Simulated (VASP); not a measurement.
A run of VASP 6.6.1 is set up as follows.

Contents of INCAR:

```
PREC     = Accurate       # precision mode
ENCUT    = 520            # plane-wave cutoff, eV
EDIFF    = 1E-6           # SCF threshold, eV
ISMEAR   = 0              # smearing method
SIGMA    = 0.1            # smearing width, eV
LREAL    = Auto         
LASPH    = True           # aspherical terms in the spheres
NELM     = 80             # most SCF steps
ALGO     = Fast           # electronic algorithm
ISIF     = 2              # what is computed and relaxed
LWAVE    = False          # write WAVECAR
LCHARG   = False          # write CHGCAR
GGA      = PS             # functional
NBANDS   = 107            # bands
```

Contents of KPOINTS:

```
regular mesh
0
Gamma
  3 3 3
```

Contents of POSCAR:

```
Hf9CrW6
1.0
    6.4045380000      0.0203940000      0.0360490000
    0.0203940000      6.6334930000      0.0404240000
    0.0360490000      0.0404240000      6.9352440000
Cr Hf W
1 9 6
Direct
    0.9979312259      0.5037466984      0.4592530130
    0.0077440472      0.9991922882      0.0088913796
    0.4991687493      0.9965054295      0.0191348711
    0.0041485172      0.5028973833      0.0238711547
    0.0034840237      0.9925190355      0.4790781851
    0.4977637536      0.5012235256      0.0131513887
    0.4956184888      0.9978473963      0.4943253631
    0.2347725220      0.2834544550      0.7171972340
    0.7635286091      0.2776886220      0.7273461945
    0.7682492539      0.7247140435      0.7217184275
    0.2452036858      0.2612346714      0.2802986870
    0.7515369533      0.2599172054      0.2615654280
    0.2470490912      0.7365078616      0.2689688842
    0.4953945930      0.5056520053      0.4872180857
    0.7501935908      0.7316963123      0.2801659553
    0.2458703385      0.7294815569      0.7521077377
```

Potentials or basis: VASP PAW PBE potentials, release 64 (Cr_pv, Hf_pv, W_sv).

Run with:

```bash
$ cat potpaw_PBE.64/Cr_pv/POTCAR potpaw_PBE.64/Hf_pv/POTCAR potpaw_PBE.64/W_sv/POTCAR > POTCAR
$ mpirun -np 1 vasp_std > vasp.out
```

**Question.** Estimate the band gap on the k mesh.

**Answer.** Zero (bands 93 and 94 overlap by 0.83 eV).

**Question.** Predict the pressure.

**Answer.** -0.7 GPa.

**Question.** Estimate the largest force.

**Answer.** 0.675 eV/Å.

Stress tensor (GPa, compression positive):
```
 0.37  0.39 -0.26
 0.39 -1.13 -0.50
-0.26 -0.50 -1.31
```

Caveat: the PAW data sets were made with another functional, which shifts forces and pressure a little; spin-orbit coupling is left out, which moves the levels of the heavy elements; the run has no spin polarisation. Spin polarisation is off, so any magnetic state and its effect on volume and gap are missing.

The PBEsol single point behind this (16 atoms in its input) took 18 min of wall time on one MPI rank of Intel Xeon Platinum 8488C (Sapphire Rapids). The host was shared with other jobs, which can slow a run.
